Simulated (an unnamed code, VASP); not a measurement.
**AlAu2 in VASP and in the unnamed code**

File INCAR:

```
PREC     = Accurate       # precision mode
ENCUT    = 520            # plane-wave cutoff, eV
EDIFF    = 1E-7           # SCF threshold, eV
ISMEAR   = 0              # smearing method
SIGMA    = 0.15           # smearing width, eV
LREAL    = F              # projectors in reciprocal space
LASPH    = T              # aspherical terms in the spheres
NELM     = 80             # most SCF steps
ALGO     = Fast           # electronic algorithm
ISIF     = 2              # what is computed and relaxed
LWAVE    = F              # write WAVECAR
LCHARG   = F              # write CHGCAR
GGA      = CA             # functional
NBANDS   = 20             # bands
```

The input KPOINTS:

```
regular mesh
0
Gamma
  16 16 16
```

The input POSCAR:

```
AlAu2
1.0
   -1.6523234788      1.6523234788      4.3287266251
    1.6523234788     -1.6523234788      4.3287266251
    1.6523234788      1.6523234788     -4.3287266251
Al Au
1 2
Direct
    0.0000000000      0.0000000000      0.0000000000
    0.6628181798      0.6628181798      0.0000000000
    0.3371818202      0.3371818202      0.0000000000
```

Input for the unnamed code:

```yaml
crystal:
  lattice:
    - [-1.6523234788, 1.6523234788, 4.3287266251]
    - [1.6523234788, -1.6523234788, 4.3287266251]
    - [1.6523234788, 1.6523234788, -4.3287266251]
  atoms:
    - { symbol: Al, position: [0.0, 0.0, 0.0] }
    - { symbol: Au, position: [0.6628181798, 0.6628181798, 0.0] }
    - { symbol: Au, position: [0.3371818202, 0.3371818202, 0.0] }
basis:
  ecutwfc: 420
kpoints:
  mp_grid: { grid: [16, 16, 16] }
hamiltonian:
  xc: lda
scf:
  occupations: { method: gaussian, width: 0.15 }
output:
  forces: true
  stress: true
  eigenvalues: true
```

Alike in both runs: task single point; functional LDA; k mesh 16 × 16 × 16; occupations gaussian, width 0.15 eV; no spin polarisation.

|  | VASP | unnamed code |
| --- | --- | --- |
| version | VASP 6.6.1 | unnamed code |
| potentials or method | VASP PAW LDA potentials, release 64 (Al, Au) | scalar-relativistic, plane waves, PAW |
| plane-wave cutoff (eV) | 520 | 420 |
| valence electrons in the cell | 25 | 41 |

The unnamed code gave:

| Quantity | Value |
| --- | --- |
| gap on the k mesh at the Fermi level (eV) | none |
| pressure (GPa) | 0.2 |
| traceless stress, the component that is largest in VASP (GPa) | -2.77 |
| rms of the force components (eV/Å) | 0.394 |

Task: Estimate VASP's values.

Result: gap on the k mesh at the Fermi level (eV): none; pressure (GPa): 0.6; traceless stress, the component that is largest in VASP (GPa): -2.65; rms of the force components (eV/Å): 0.391.

LDA's correlation is that of Perdew and Zunger in VASP and of Perdew and Wang (1992) in the unnamed code. Atom by atom the forces differ by 0.002 eV/Å (rms over components). A gap of «none» marks a metal or a gap that the smearing closes. VASP's potentials hold 25 valence electrons a cell and the unnamed code's 41, so a difference there can come from the potentials and not from the codes.

Neither program's run includes spin-orbit coupling.

How long it took:

|  | VASP | unnamed code |
| --- | --- | --- |
| wall time | not given | 9.2 s |
| run on | 1 core | 2 threads |
| processor | Intel Xeon 8259CL | Arm Neoverse V1 |
| launch command | `mpirun -np 1 vasp_std > vasp.out` | `dft run input.yaml --threads 2 --pin off --max-ram 4096MiB --backend cpu --events-out ev --progress --plain --runs-dir out` |

Each run was timed once on a host shared with other jobs, which can slow it. A time includes anything else that the run computed. The unnamed code was a development build.
